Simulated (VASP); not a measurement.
# BP3 (Pm-3n) in VASP: notebook

BP3 is run at these levels: PBE; tasks: relaxation of cell and atoms, single point.

Program: VASP 6.6.1. These are calculated values, not measurements. Logs are shortened: lines on timing, memory, paths and dates and some standing lists are left out, and cuts for length are marked.

## Step 1: The cell of the first run

It takes space group Pm-3n (No. 223, cubic). The conventional cell has a = 4.940 Å, b = 4.940 Å, c = 4.940 Å, α = 90.00°, β = 90.00°, γ = 90.00°. B (site symmetry m-3) has 12 P at 2.76 Å within 3.6 Å. Within 3.3 Å of P (site symmetry -4m2) lie 10 P at 2.47 to 3.03 Å and 4 B at 2.76 Å.

## Step 2: Relaxation of cell and atoms, PBE

INCAR reads:

```
ALGO = Normal
EDIFF = 1E-7
EDIFFG = -0.04
ENCUT = 500
GGA = PE
GGA_COMPAT = False
IBRION = 2
ISIF = 3
ISMEAR = 0
LASPH = True
LCHARG = False
LREAL = False
LWAVE = False
NELM = 120
NELMIN = 4
NSW = 90
PREC = Accurate
SIGMA = 0.1
```

KPOINTS reads:

```
k-points
0
Gamma
  4 4 4
```

POSCAR reads:

```
BP3
1.0
    4.9402275768      0.0000000000      0.0000000000
    0.0000000000      4.9402275768      0.0000000000
    0.0000000000      0.0000000000      4.9402275768
B P
2 6
Direct
    0.0000000000      0.0000000000      0.0000000000
    0.5000000000      0.5000000000      0.5000000000
    0.0000000000      0.5000000000      0.2500000000
    0.0000000000      0.5000000000      0.7500000000
    0.2500000000      0.0000000000      0.5000000000
    0.7500000000      0.0000000000      0.5000000000
    0.5000000000      0.7500000000      0.0000000000
    0.5000000000      0.2500000000      0.0000000000
```

Potentials or basis: VASP PAW PBE potentials, release 64 (B, P).

Launch:

```bash
$ cat potpaw_PBE.64/B/POTCAR potpaw_PBE.64/P/POTCAR > POTCAR
$ mpirun -np 1 vasp_std > vasp.out
```

OUTCAR:

```text
EDIFF = 1E-7
   EDIFFG = -0.04
   ENCUT = 500
   GGA = PE
   IBRION = 2
   ISIF = 3
   ISMEAR = 0
   LASPH = True
   LREAL = False
   NELM = 120
   NELMIN = 4
   NSW = 90
   PREC = Accurate

 ion  position               nearest neighbor table
   1  0.000  0.000  0.000-
   2  0.500  0.500  0.500-
   3  0.000  0.500  0.250-   4 2.47   4 2.47
   4  0.000  0.500  0.750-   3 2.47   3 2.47
   5  0.250  0.000  0.500-   6 2.47   6 2.47
   6  0.750  0.000  0.500-   5 2.47   5 2.47
   7  0.500  0.750  0.000-   8 2.47   8 2.47
   8  0.500  0.250  0.000-   7 2.47   7 2.47

  LATTYP: Found a simple cubic cell.
 ALAT       =     4.9402275768

  Lattice vectors:

 A1 = (   4.9402275768,   0.0000000000,   0.0000000000)
 A2 = (   0.0000000000,   4.9402275768,   0.0000000000)
 A3 = (   0.0000000000,   0.0000000000,   4.9402275768)

Analysis of symmetry for initial positions (statically):
=====================================================================
 Subroutine PRICEL returns:
 Original cell was already a primitive cell.

 Routine SETGRP: Setting up the symmetry group for a
 simple cubic supercell.

 Subroutine GETGRP returns: Found 48 space group operations
 (whereof 24 operations were pure point group operations)
 out of a pool of 48 trial point group operations.

The static configuration has the point symmetry T_h .
 The point group associated with its full space group is O_h .

Analysis of symmetry for dynamics (positions and initial velocities):
=====================================================================
 Subroutine PRICEL returns:
 Original cell was already a primitive cell.

 Routine SETGRP: Setting up the symmetry group for a
 simple cubic supercell.

 Subroutine GETGRP returns: Found 48 space group operations
 (whereof 24 operations were pure point group operations)
 out of a pool of 48 trial point group operations.

The dynamic configuration has the point symmetry T_h .
 The point group associated with its full space group is O_h .

 Subroutine INISYM returns: Found 48 space group operations
 (whereof 24 operations are pure point group operations),
 and found     1 'primitive' translations

----------------------------------------------------------------------------------------

                                     Primitive cell

  volume of cell :     120.5704

  direct lattice vectors                    reciprocal lattice vectors
     4.940227577  0.000000000  0.000000000     0.202419825  0.000000000  0.000000000
     0.000000000  4.940227577  0.000000000     0.000000000  0.202419825  0.000000000
     0.000000000  0.000000000  4.940227577     0.000000000  0.000000000  0.202419825

  length of vectors
     4.940227577  4.940227577  4.940227577     0.202419825  0.202419825  0.202419825

  position of ions in fractional coordinates (direct lattice)
     0.000000000  0.000000000  0.000000000
     0.500000000  0.500000000  0.500000000
     0.000000000  0.500000000  0.250000000
     0.000000000  0.500000000  0.750000000
     0.250000000  0.000000000  0.500000000
     0.750000000  0.000000000  0.500000000
     0.500000000  0.750000000  0.000000000
     0.500000000  0.250000000  0.000000000

  ion indices of the primitive-cell ions
   primitive index   ion index
                 1           1
                 2           2
                 3           3
                 4           4
                 5           5
                 6           6
                 7           7
                 8           8

----------------------------------------------------------------------------------------

 KPOINTS: k-points

Automatic generation of k-mesh.
 Grid dimensions read from file:
 generate k-points for:    4    4    4

 Generating k-lattice:

  Cartesian coordinates                     Fractional coordinates (reciprocal lattice)
     0.050604956  0.000000000  0.000000000     0.250000000  0.000000000  0.000000000
     0.000000000  0.050604956  0.000000000     0.000000000  0.250000000  0.000000000
[... 26 lines left out ...]
   number of dos      NEDOS =    301   number of ions     NIONS =      8
   total plane-waves  NPLWV =  46656
   dimension x,y,z NGX =    36 NGY =   36 NGZ =   36
   dimension x,y,z NGXF=    72 NGYF=   72 NGZF=   72
   ions per type =               2   6
   NGX,Y,Z   is equivalent  to a cutoff of  12.11, 12.11, 12.11 a.u.
   NGXF,Y,Z  is equivalent  to a cutoff of  24.23, 24.23, 24.23 a.u.
 SYSTEM =  unknown system
   PREC   = accura    normal or accurate (medium, high low for compatibility)
   ISTART =      0    job   : 0-new  1-cont  2-samecut
   ICHARG =      2    charge: 1-file 2-atom 10-const
   ISPIN  =      1    spin polarized calculation?
   LNONCOLLINEAR =      F non collinear calculations
   LSORBIT =      F    spin-orbit coupling
   LASPH  =      T    aspherical Exc in radial PAW
   ENCUT  =  500.0 eV  36.75 Ry    6.06 a.u.   9.01  9.01  9.01*2*pi/ulx,y,z
   NELM   =    120;   NELMIN=  4; NELMDL= -5     # of ELM steps
   EDIFF  = 0.1E-06   stopping-criterion for ELM
   LREAL  =      F    real-space projection
   EDIFFG = -.4E-01   stopping-criterion for IOM
   NSW    =     90    number of steps for IOM
   IBRION =      2    ionic relax: 0-MD 1-quasi-New 2-CG
   NFREE  =      1    steps in history (QN), initial steepest desc. (CG)
   ISIF   =      3    stress and relaxation
   ISYM   =      2    0-nonsym 1-usesym 2-fastsym
   POTIM  = 0.5000    time-step for ionic-motion
   TEBEG  =    0.0;   TEEND  =   0.0 temperature during run
   PSTRESS=    0.0 pullay stress
   NELECT =      36.0000    total number of electrons
   NUPDOWN=      -1.0000    fix difference up-down
   EMIN   =  10.00;   EMAX   =-10.00  energy-range for DOS
   EFERMI =   0.00;   METHOD = LEGACY
   ISMEAR =     0;   SIGMA  =   0.10  broadening in eV -4-tet -1-fermi 0-gaus
   EFERMI_NEDOS =   21; number of points for ismear=-14 and -15
   IALGO  =     38    algorithm
   IMIX   =      4    mixing-type and parameters
     AMIX     =   0.40;   BMIX     =  1.00
     AMIX_MAG =   1.60;   BMIX_MAG =  1.00
  volume/ion in A,a.u.               =      15.07       101.71
  Fermi-wavevector in a.u.,A,eV,Ry     =   1.094197  2.067732 16.289797  1.197266
  Thomas-Fermi vector in A             =   2.230497
   LORBIT       =      0    0 simple, 1 ext, 2 COOP (PROOUT), +10 PAW based schemes
   GGA     = PE    functional components
   LHFCALC =     F    Hartree Fock is set to
   AEXX    =    0.0000 exact exchange contribution
   IVDW    =     0    specifies the selected vdW correction
   LEPSILON=     F    determine dielectric tensor
   LRPA    =     F    only Hartree local field effects (RPA)
 conjugate gradient relaxation of ions
 non-spin polarized calculation
 Gauss-broadening in eV      SIGMA  =   0.10
  energy-cutoff  :      500.00
  volume of cell :      120.57
 maximum number of plane-waves:      3112
   NGX = 19   NGY = 19   NGZ = 19

--------------------------------------- Ionic step        1  -------------------------------------------

 number of electron      36.0000003 magnetization

 Free energy of the ion-electron system (eV)
  ---------------------------------------------------
  ext. energy  EPLUGINS =         0.00000000
  ---------------------------------------------------
  free energy    TOTEN  =       -34.32684177 eV

  energy without entropy =      -34.30347901  energy(sigma->0) =      -34.31516039

------------------------ aborting loop because EDIFF is reached ----------------------------------------

  FORCE on cell =-STRESS in cart. coord.  units (eV):
  Direction    XX          YY          ZZ          XY          YZ          ZX
  --------------------------------------------------------------------------------------
  -------------------------------------------------------------------------------------
  Total       -8.3998574     -8.3998574     -8.3998574      0.0000000      0.0000000      0.0000000
  in kB     -111.6198996   -111.6198996   -111.6198996      0.0000000      0.0000000      0.0000000
  external PRESSURE =    -111.6198996 kB  Pullay stress =       0.0000000 kB

 VOLUME and BASIS-vectors are now :
 -----------------------------------------------------------------------------
  energy-cutoff  :      500.00
  volume of cell :      120.57
      direct lattice vectors                 reciprocal lattice vectors
     4.940227577  0.000000000  0.000000000     0.202419825  0.000000000  0.000000000
     0.000000000  4.940227577  0.000000000     0.000000000  0.202419825  0.000000000
     0.000000000  0.000000000  4.940227577     0.000000000  0.000000000  0.202419825

 POSITION                                       TOTAL-FORCE (eV/Angst)
 -----------------------------------------------------------------------------------
      0.00000      0.00000      0.00000        -0.000000      0.000000      0.000000
      2.47011      2.47011      2.47011        -0.000000      0.000000      0.000000
      0.00000      2.47011      1.23506        -0.000000      0.000000      0.000000
      0.00000      2.47011      3.70517        -0.000000     -0.000000      0.000000
      1.23506      0.00000      2.47011         0.000000      0.000000     -0.000000
      3.70517      0.00000      2.47011        -0.000000     -0.000000     -0.000000
      2.47011      3.70517      0.00000        -0.000000      0.000000      0.000000
      2.47011      1.23506      0.00000         0.000000      0.000000     -0.000000
 -----------------------------------------------------------------------------------
    total drift:                               -0.000000      0.000000     -0.000000

  FREE ENERGIE OF THE ION-ELECTRON SYSTEM (eV)
  ---------------------------------------------------
  free  energy   TOTEN  =       -34.3268417705 eV

  energy  without entropy=      -34.3034790070  energy(sigma->0) =      -34.31516039

--------------------------------------- Ionic step        2  -------------------------------------------

 number of electron      36.0000017 magnetization

 Free energy of the ion-electron system (eV)
  ---------------------------------------------------
  ext. energy  EPLUGINS =         0.00000000
  ---------------------------------------------------
  free energy    TOTEN  =       -34.99952262 eV

  energy without entropy =      -34.98004451  energy(sigma->0) =      -34.98978356

 E-fermi :   9.2786     XC(G=0): -11.5324

 val. band max:        9.2664581775   @ k =   0.2500   0.2500   0.2500
 cond. band min:       9.3228290502   @ k =   0.5000   0.5000   0.2500
 fundamental gap:      0.0563708726
 Fermi energy:         9.2785928424

 k-point     1 :       0.0000    0.0000    0.0000
  band No.  band energies     occupation
      1      -7.1033      2.00000
      2      -2.5023      2.00000
      3      -2.5023      2.00000
      4      -0.0679      2.00000
      5      -0.0679      2.00000
      6      -0.0679      2.00000
[... 249 lines left out ...]
     22      10.0695      0.00000
     23      10.0695      0.00000

------------------------ aborting loop because EDIFF is reached ----------------------------------------

  FORCE on cell =-STRESS in cart. coord.  units (eV):
  Direction    XX          YY          ZZ          XY          YZ          ZX
  --------------------------------------------------------------------------------------
  -------------------------------------------------------------------------------------
  Total        0.2884030      0.2884030      0.2884030      0.0000000     -0.0000000     -0.0000000
  in kB        4.4791521      4.4791521      4.4791521      0.0000000     -0.0000000     -0.0000000
  external PRESSURE =       4.4791521 kB  Pullay stress =       0.0000000 kB

 VOLUME and BASIS-vectors are now :
 -----------------------------------------------------------------------------
  energy-cutoff  :      500.00
  volume of cell :      103.16
      direct lattice vectors                 reciprocal lattice vectors
     4.689985651  0.000000000  0.000000000     0.213220269 -0.000000000 -0.000000000
     0.000000000  4.689985651 -0.000000000    -0.000000000  0.213220269 -0.000000000
     0.000000000  0.000000000  4.689985651    -0.000000000  0.000000000  0.213220269

 POSITION                                       TOTAL-FORCE (eV/Angst)
 -----------------------------------------------------------------------------------
      4.68999      0.00000      0.00000        -0.000000      0.000000      0.000000
      2.34499      2.34499      2.34499        -0.000000      0.000000      0.000000
      4.68999      2.34499      1.17250         0.000000     -0.000000     -0.000000
      4.68999      2.34499      3.51749        -0.000000      0.000000      0.000000
      1.17250      0.00000      2.34499         0.000000     -0.000000     -0.000000
      3.51749      4.68999      2.34499        -0.000000      0.000000      0.000000
      2.34499      3.51749      0.00000        -0.000000     -0.000000      0.000000
      2.34499      1.17250      4.68999        -0.000000      0.000000     -0.000000
 -----------------------------------------------------------------------------------
    total drift:                               -0.000000      0.000000      0.000000

  FREE ENERGIE OF THE ION-ELECTRON SYSTEM (eV)
  ---------------------------------------------------
  free  energy   TOTEN  =       -34.9995226172 eV

  energy  without entropy=      -34.9800445128  energy(sigma->0) =      -34.98978356

 reached required accuracy - stopping structural energy minimisation
```

Wall time 48 s (1 thread of Intel Xeon 8481C, shared host); peak memory 0.21 GiB.

Results:

| Item | Value |
| --- | --- |
| Free energy | -34.9995 eV |
| Relaxed volume | 12.90 Å³/atom |
| Relaxed cell | a = 4.690 Å, b = 4.690 Å, c = 4.690 Å, α = 90.00°, β = 90.00°, γ = 90.00° |
| Space group after relaxing (to 0.1 Å) | Pm-3n (No. 223) |
| Energy gained by relaxing | 84.1 meV/atom |
| Ionic steps | 2 |
| Pressure after relaxing | 0.4 GPa |
| Band gap on the k mesh | zero (bands 18 and 19 overlap by 2.58 eV) |

The path:
| step | energy change (eV) | largest force (eV/Å) | pressure (GPa) | volume (Å³) |
| --- | --- | --- | --- | --- |
| 1 | 0.0000 | 0.0000 | -11.16 | 120.57 |
| 2 | -0.6727 | 0.0000 | 0.45 | 103.16 |

Final structure:
```
B P
1.0
     4.68999    0.00000    0.00000
     0.00000    4.68999    0.00000
     0.00000    0.00000    4.68999
B P
2 6
Direct
  0.00000 0.00000 0.00000
  0.50000 0.50000 0.50000
  0.00000 0.50000 0.25000
  0.00000 0.50000 0.75000
  0.25000 0.00000 0.50000
  0.75000 0.00000 0.50000
  0.50000 0.75000 0.00000
  0.50000 0.25000 0.00000
```

## Step 3: Single point, PBE

This run uses another cell than the first one, of 12.81 Å³/atom.

INCAR reads:

```
PREC     = Accurate       # precision mode
ENCUT    = 500            # plane-wave cutoff, eV
EDIFF    = 1E-6           # SCF threshold, eV
ISMEAR   = 0              # smearing method
SIGMA    = 0.1            # smearing width, eV
LREAL    = F              # projectors in reciprocal space
LASPH    = T              # aspherical terms in the spheres
NELM     = 120            # most SCF steps
ALGO     = Normal         # electronic algorithm
ISIF     = 2              # what is computed and relaxed
LWAVE    = F              # write WAVECAR
LCHARG   = T              # write CHGCAR
GGA      = PE             # functional
LELF     = T              # ELF
LVHAR    = T            
NBANDS   = 28             # bands
GGA_COMPAT= F
```

KPOINTS reads:

```
regular mesh
0
Gamma
  8 8 8
```

Edit POSCAR of step 2 so:

```diff
@@ -2,5 +2,5 @@
 1.0
-    4.9402275768      0.0000000000      0.0000000000
-    0.0000000000      4.9402275768      0.0000000000
-    0.0000000000      0.0000000000      4.9402275768
+    4.6801649810      0.0000000000      0.0000000000
+    0.0000000000      4.6801649810      0.0000000000
+    0.0000000000      0.0000000000      4.6801649810
 B P
```

Potentials or basis: VASP PAW PBE potentials, release 64 (B, P).

Launch:

```bash
$ cat potpaw_PBE.64/B/POTCAR potpaw_PBE.64/P/POTCAR > POTCAR
$ mpirun -np 1 vasp_std > vasp.out
```

OUTCAR:

```text
PREC = Accurate
   ENCUT = 500
   EDIFF = 1E-6
   ISMEAR = 0
   LREAL = F
   LASPH = T
   NELM = 120
   ISIF = 2
   GGA = PE

 ion  position               nearest neighbor table
   1  0.000  0.000  0.000-
   2  0.500  0.500  0.500-
   3  0.000  0.500  0.250-   4 2.34   4 2.34   6 2.87   7 2.87   8 2.87   5 2.87   5 2.87   6 2.87
                             7 2.87   8 2.87
   4  0.000  0.500  0.750-   3 2.34   3 2.34   6 2.87   7 2.87   8 2.87   5 2.87   5 2.87   6 2.87
                             7 2.87   8 2.87
   5  0.250  0.000  0.500-   6 2.34   6 2.34   3 2.87   7 2.87   8 2.87   7 2.87   8 2.87   3 2.87
                             4 2.87   4 2.87
   6  0.750  0.000  0.500-   5 2.34   5 2.34   3 2.87   7 2.87   8 2.87   7 2.87   8 2.87   3 2.87
                             4 2.87   4 2.87
   7  0.500  0.750  0.000-   8 2.34   8 2.34   5 2.87   6 2.87   3 2.87   5 2.87   6 2.87   4 2.87
                             3 2.87   4 2.87
   8  0.500  0.250  0.000-   7 2.34   7 2.34   5 2.87   6 2.87   3 2.87   5 2.87   6 2.87   4 2.87
                             3 2.87   4 2.87

  LATTYP: Found a simple cubic cell.
 ALAT       =     4.6801649810

  Lattice vectors:

[... 202 lines left out ...]
      1      -7.0744      2.00000
      2      -2.4300      2.00000
      3      -2.4300      2.00000
      4      -0.0086      2.00000
      5      -0.0086      2.00000
      6      -0.0086      2.00000
[... 733 lines left out ...]
     27      13.3104      0.00000
     28      13.4158      0.00000

 [... further k-points ...]

------------------------ aborting loop because EDIFF is reached ----------------------------------------

  FORCE on cell =-STRESS in cart. coord.  units (eV):
  Direction    XX          YY          ZZ          XY          YZ          ZX
  --------------------------------------------------------------------------------------
  -------------------------------------------------------------------------------------
  Total       -0.1256018     -0.1256018     -0.1256018      0.0000000     -0.0000000      0.0000000
  in kB       -1.9630127     -1.9630127     -1.9630127      0.0000000     -0.0000000      0.0000000
  external PRESSURE =      -1.9630127 kB  Pullay stress =       0.0000000 kB

 VOLUME and BASIS-vectors are now :
 -----------------------------------------------------------------------------
  energy-cutoff  :      500.00
  volume of cell :      102.51
      direct lattice vectors                 reciprocal lattice vectors
     4.680164981  0.000000000  0.000000000     0.213667681  0.000000000  0.000000000
     0.000000000  4.680164981  0.000000000     0.000000000  0.213667681  0.000000000
     0.000000000  0.000000000  4.680164981     0.000000000  0.000000000  0.213667681

 POSITION                                       TOTAL-FORCE (eV/Angst)
 -----------------------------------------------------------------------------------
      0.00000      0.00000      0.00000         0.000000     -0.000000      0.000000
      2.34008      2.34008      2.34008         0.000000     -0.000000      0.000000
      0.00000      2.34008      1.17004        -0.000000     -0.000000      0.000000
      0.00000      2.34008      3.51012        -0.000000      0.000000     -0.000000
      1.17004      0.00000      2.34008        -0.000000      0.000000      0.000000
      3.51012      0.00000      2.34008         0.000000     -0.000000     -0.000000
      2.34008      3.51012      0.00000         0.000000     -0.000000      0.000000
      2.34008      1.17004      0.00000         0.000000      0.000000     -0.000000
 -----------------------------------------------------------------------------------
    total drift:                               -0.000000     -0.000000     -0.000000

  FREE ENERGIE OF THE ION-ELECTRON SYSTEM (eV)
  ---------------------------------------------------
  free  energy   TOTEN  =       -35.0054015685 eV

  energy  without entropy=      -34.9885761723  energy(sigma->0) =      -34.99698887
```

It took 65 s on 1 thread of Intel Xeon (Emerald Rapids), shared host; peak memory 0.23 GiB.

Results:

| Item | Value |
| --- | --- |
| Free energy | -35.0054 eV |
| Pressure | -0.2 GPa |
| Band gap on the k mesh | zero (bands 18 and 19 overlap by 3.00 eV) |

The gap in the log of VASP goes by the Fermi energy; the results here count the filled bands.